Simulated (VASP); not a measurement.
# CuI (Pmmn) in VASP: single point with HSE06

Aim: the single point of CuI with HSE06.

Everything below comes from runs of VASP 6.6.1. Logs are shortened: lines on timing, memory, paths and dates and some standing lists are left out, and cuts for length are marked.

**1. The cell of the first run**

The structure is orthorhombic, space group Pmmn (No. 59). Conventional cell: a = 4.055 Å, b = 4.105 Å, c = 6.346 Å, α = 90.00°, β = 90.00°, γ = 90.00°. Within 3.5 Å of Cu (site symmetry mm2) lie 4 I at 2.64 Å and 4 Cu at 2.89 Å. I (site symmetry mm2) has 4 Cu at 2.64 Å within 3.5 Å.

**2. Single point, HSE06 (uniaxial x strain +1.2%)**

Input file POSCAR:

```
CuI
1.0
    4.1053934722      0.0000000000      0.0000000000
    0.0000000000      4.0551101069      0.0000000000
    0.0000000000      0.0000000000      6.3456837528
Cu I
2 2
Direct
    0.5000000000      0.5000000000     -0.0021961599
    0.0000000000      0.0000000000      0.0021961599
    0.5000000000      0.0000000000      0.2650469183
    0.0000000000      0.5000000000      0.7349530817
```

Input file INCAR.step1:

```
SYSTEM = CuI
PREC = Accurate
ENCUT = 520
EDIFF = 1E-5
ISMEAR = 0
SIGMA = 0.01
LREAL = .FALSE.
LASPH = .TRUE.
NELM = 80
ALGO = Normal
ISIF = 2
LWAVE = .TRUE.
GGA = PE
NBANDS = 26
KPAR = 2
```

Input file INCAR.step2:

```
SYSTEM = CuI
PREC = Accurate
ENCUT = 520
EDIFF = 1E-6
ISMEAR = 0
SIGMA = 0.01
LREAL = .FALSE.
LASPH = .TRUE.
NELM = 80
ALGO = Normal
ISIF = 2
LWAVE = .FALSE.
LCHARG = .TRUE.
GGA = PE
LHFCALC = .TRUE.
HFSCREEN = 0.2079
PRECFOCK = Normal
LVHAR = .TRUE.
ISTART = 1
NBANDS = 26
KPAR = 2
```

Input file KPOINTS:

```
regular mesh
0
G
  4 4 4
  0 0 0
```

Potentials or basis: VASP PAW PBE potentials, release 64 (Cu, I).

Command:

```bash
cat potpaw_PBE.64/Cu/POTCAR potpaw_PBE.64/I/POTCAR > POTCAR
cp INCAR.step1 INCAR
mpirun -np 2 vasp_std > vasp.out
cp INCAR.step2 INCAR
mpirun -np 2 vasp_std > vasp.out
```

OUTCAR:

```text
SYSTEM = CuI
   PREC = Accurate
   ENCUT = 520
   EDIFF = 1E-6
   ISMEAR = 0
   LREAL = .FALSE.
   LASPH = .TRUE.
   NELM = 80
   ISIF = 2
   GGA = PE
   LHFCALC = .TRUE.
   HFSCREEN = 0.2079
   PRECFOCK = Normal
   ISTART = 1

 ion  position               nearest neighbor table
   1  0.500  0.500  0.998-   3 2.64   3 2.64   4 2.64   4 2.64
   2  0.000  0.000  0.002-   4 2.64   4 2.64   3 2.64   3 2.64
   3  0.500  0.000  0.265-   1 2.64   1 2.64   2 2.64   2 2.64
   4  0.000  0.500  0.735-   2 2.64   2 2.64   1 2.64   1 2.64

  LATTYP: Found a simple orthorhombic cell.
 ALAT       =     4.0551101069
 B/A-ratio  =     1.0124000000
 C/A-ratio  =     1.5648610236

  Lattice vectors:

 A1 = (   0.0000000000,  -4.0551101069,   0.0000000000)
 A2 = (   4.1053934722,   0.0000000000,   0.0000000000)
 A3 = (   0.0000000000,   0.0000000000,   6.3456837528)

Analysis of symmetry for initial positions (statically):
=====================================================================
 Subroutine PRICEL returns:
 Original cell was already a primitive cell.

 Routine SETGRP: Setting up the symmetry group for a
 simple orthorhombic supercell.

 Subroutine GETGRP returns: Found  8 space group operations
 (whereof  4 operations were pure point group operations)
 out of a pool of  8 trial point group operations.

The static configuration has the point symmetry C_2v.
 The point group associated with its full space group is D_2h.

Analysis of symmetry for dynamics (positions and initial velocities):
=====================================================================
 Subroutine PRICEL returns:
 Original cell was already a primitive cell.

 Routine SETGRP: Setting up the symmetry group for a
 simple orthorhombic supercell.

 Subroutine GETGRP returns: Found  8 space group operations
 (whereof  4 operations were pure point group operations)
 out of a pool of  8 trial point group operations.

The dynamic configuration has the point symmetry C_2v.
 The point group associated with its full space group is D_2h.

 Subroutine INISYM returns: Found  8 space group operations
 (whereof  4 operations are pure point group operations),
 and found     1 'primitive' translations

----------------------------------------------------------------------------------------

                                     Primitive cell

  volume of cell :     105.6418
[... 100 lines left out ...]
   ISYM   =      3    0-nonsym 1-usesym 2-fastsym
   POTIM  = 0.5000    time-step for ionic-motion
   TEBEG  =    0.0;   TEEND  =   0.0 temperature during run
   PSTRESS=    0.0 pullay stress
   NELECT =      36.0000    total number of electrons
   NUPDOWN=      -1.0000    fix difference up-down
   EMIN   =  10.00;   EMAX   =-10.00  energy-range for DOS
   EFERMI =   0.00;   METHOD = LEGACY
   ISMEAR =     0;   SIGMA  =   0.01  broadening in eV -4-tet -1-fermi 0-gaus
   EFERMI_NEDOS =   21; number of points for ismear=-14 and -15
   IALGO  =     38    algorithm
   IMIX   =      1    mixing-type and parameters
     AMIX     =   0.40;   BMIX     =  1.00
     AMIX_MAG =   1.60;   BMIX_MAG =  1.00
  volume/ion in A,a.u.               =      26.41       178.23
  Fermi-wavevector in a.u.,A,eV,Ry     =   1.143485  2.160873 17.790398  1.307557
  Thomas-Fermi vector in A             =   2.280180
   LORBIT       =      0    0 simple, 1 ext, 2 COOP (PROOUT), +10 PAW based schemes
   GGA     = PE    functional components
   LHFCALC =     T    Hartree Fock is set to
   PRECFOCK=normal    Normal, Fast or Accurate (Low or Medium for compatibility)
   ENCUT4O =  -1.0   cutoff for four orbital integrals eV
   NKREDX  =     1    reduce k-point grid by
   NKREDY  =     1    reduce k-point grid by
   NKREDZ  =     1    reduce k-point grid by
   AEXX    =    0.2500 exact exchange contribution
   HFSCREEN=    0.2079 screening length (either q_TF or 0.3 A-1)
   HFSCREENC=   0.2079 screening length for correlation (either q_TF or 0.3 A-1)
   ENCUTFOCK=  -1.0 apply spherical cutoff to Coloumb kernel
   IVDW    =     0    specifies the selected vdW correction
   LEPSILON=     F    determine dielectric tensor
   LRPA    =     F    only Hartree local field effects (RPA)
 non-spin polarized calculation
 Gauss-broadening in eV      SIGMA  =   0.01
  energy-cutoff  :      520.00
  volume of cell :      105.64
 maximum number of plane-waves:      2872
 NGX is ok and might be reduce to    32

 number of electron      35.9999989 magnetization

 Free energy of the ion-electron system (eV)
  ---------------------------------------------------
  ext. energy  EPLUGINS =         0.00000000
  ---------------------------------------------------
  free energy    TOTEN  =       -12.77035519 eV

  energy without entropy =      -12.77035519  energy(sigma->0) =      -12.77035519

 E-fermi :   4.0029     XC(G=0):  -7.6146

 val. band max:        3.9435947304   @ k =   0.0000   0.0000   0.0000
 cond. band min:       6.8011461183   @ k =   0.0000   0.0000   0.0000
 fundamental gap:      2.8575513879
 Fermi energy:         4.0029438115

 k-point     1 :       0.0000    0.0000    0.0000
  band No.  band energies     occupation
      1     -10.9197      2.00000
      2     -10.0669      2.00000
      3      -2.0970      2.00000
      4      -0.3706      2.00000
      5      -0.2452      2.00000
      6      -0.1931      2.00000
[... 685 lines left out ...]
     25      13.1043      0.00000
     26      13.1043      0.00000

 [... further k-points ...]

------------------------ aborting loop because EDIFF is reached ----------------------------------------

  FORCE on cell =-STRESS in cart. coord.  units (eV):
  Direction    XX          YY          ZZ          XY          YZ          ZX
  --------------------------------------------------------------------------------------
  -------------------------------------------------------------------------------------
  Total        1.1749412      1.6059219      0.9836915      0.0000000      0.0000000      0.0000000
  in kB       17.8193087     24.3556179     14.9187914      0.0000000      0.0000000      0.0000000
  external PRESSURE =      19.0312393 kB  Pullay stress =       0.0000000 kB

 VOLUME and BASIS-vectors are now :
 -----------------------------------------------------------------------------
  energy-cutoff  :      520.00
  volume of cell :      105.64
      direct lattice vectors                 reciprocal lattice vectors
     4.105393472  0.000000000  0.000000000     0.243582012  0.000000000  0.000000000
     0.000000000  4.055110107  0.000000000     0.000000000  0.246602428  0.000000000
     0.000000000  0.000000000  6.345683753     0.000000000  0.000000000  0.157587431

 POSITION                                       TOTAL-FORCE (eV/Angst)
 -----------------------------------------------------------------------------------
      2.05270      2.02756      6.33175         0.000000      0.000000     -0.003579
      0.00000      0.00000      0.01394         0.000000      0.000000      0.003579
      2.05270      0.00000      1.68190         0.000000      0.000000      0.051628
      0.00000      2.02756      4.66378         0.000000      0.000000     -0.051628
 -----------------------------------------------------------------------------------
    total drift:                                0.000000     -0.000000      0.000015

  FREE ENERGIE OF THE ION-ELECTRON SYSTEM (eV)
  ---------------------------------------------------
  free  energy   TOTEN  =       -12.7703551885 eV

  energy  without entropy=      -12.7703551885  energy(sigma->0) =      -12.77035519
```

OSZICAR.step1:

```text
N       E                     dE             d eps       ncg     rms          rms(c)
DAV:   1     0.278669115487E+03    0.27867E+03   -0.15242E+04  1404   0.151E+03
DAV:   2     0.159628181120E+02   -0.26271E+03   -0.24960E+03  1412   0.317E+02
DAV:   3    -0.102982125454E+02   -0.26261E+02   -0.25646E+02  1858   0.123E+02
DAV:   4    -0.115913232927E+02   -0.12931E+01   -0.12896E+01  1962   0.240E+01
DAV:   5    -0.116439568882E+02   -0.52634E-01   -0.52628E-01  2160   0.455E+00    0.936E+00
DAV:   6    -0.114336286105E+02    0.21033E+00   -0.86611E+00  1752   0.657E+01    0.621E+00
DAV:   7    -0.110246985478E+02    0.40893E+00   -0.22405E+00  1720   0.424E+01    0.325E+00
DAV:   8    -0.110361326542E+02   -0.11434E-01   -0.18387E-01  2238   0.569E+00    0.855E-01
DAV:   9    -0.110220162235E+02    0.14116E-01   -0.68805E-02  1946   0.641E+00    0.329E-01
DAV:  10    -0.110226419512E+02   -0.62573E-03   -0.43625E-03  2154   0.940E-01    0.219E-01
DAV:  11    -0.110225202000E+02    0.12175E-03   -0.98585E-04  2048   0.757E-01    0.101E-01
DAV:  12    -0.110225495941E+02   -0.29394E-04   -0.17606E-04  1572   0.891E-02    0.208E-02
DAV:  13    -0.110225550547E+02   -0.54606E-05   -0.12081E-05  1372   0.801E-02
   1 F= -.11022555E+02 E0= -.11022555E+02  d E =-.716781E-33
```

Wall time 44 min (2 MPI ranks of Intel Xeon Platinum 8488C (Sapphire Rapids), shared host); peak memory 0.39 GiB.

Results:

- Free energy: -12.7704 eV
- Pressure: 1.9 GPa
- Largest force: 0.052 eV/Å
- Band gap on the k mesh: 2.86 eV

Forces in eV/Å, atoms in the order of the input:
```
Cu   0.000  0.000 -0.004
Cu   0.000  0.000  0.004
I    0.000  0.000  0.052
I    0.000  0.000 -0.052
```

Stress tensor (GPa, compression positive):
```
1.78 0.00 0.00
0.00 2.44 0.00
0.00 0.00 1.49
```

Caveat: the cell differs from its parent crystal (uniaxial x strain +1.2%); the PAW data sets were made with another functional, which shifts forces and pressure a little; spin-orbit coupling is left out, which moves the levels of the heavy elements; this functional lacks dispersion, which binds layers or chains, so the pressure and a relaxed spacing across them are unreliable.
